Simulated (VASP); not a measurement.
A run of VASP 6.6.1:

Contents of INCAR:

```
PREC = Accurate
ENCUT = 400
EDIFF = 1E-6
ISMEAR = 0
SIGMA = 0.05
LREAL = False
LASPH = True
NELM = 120
ALGO = Normal
ISIF = 2
LWAVE = False
LCHARG = False
LDIPOL = True
IDIPOL = 3
DIPOL = 0.5 0.5 0.398
GGA = PE
IVDW = 12
NBANDS = 26
GGA_COMPAT = False
NELMDL = -8
```

KPOINTS

```
Automatic mesh
0
Gamma
  6 6 1
```

Contents of POSCAR:

```
InAs
1.0
    4.3353559979      0.0000000000      0.0000000000
   -2.1676779990      3.7545284287      0.0000000000
    0.0000000000      0.0000000000     18.8390615430
In As
2 2
Direct
    0.3333333333      0.6666666667      0.2744048986
    0.6666666667      0.3333333333      0.5562411651
    0.6666666667      0.3333333333      0.2388654015
    1.0000000000      0.0000000000      0.5207016681
```

Potentials or basis: VASP PAW PBE potentials, release 64 (In_d, As).

Launch:

```bash
$ cat potpaw_PBE.64/In_d/POTCAR potpaw_PBE.64/As/POTCAR > POTCAR
$ mpirun -np 1 vasp_std > vasp.out
```

Hardware: 1 thread of Intel Xeon 8481C, with other jobs on the host.

Question: Estimate the wall time of this run.

Answer: Run time: 2.5 min on 1 thread of Intel Xeon 8481C, with other jobs on the host, peak memory 0.31 GiB. Counts: scf iterations 25, k points 7.
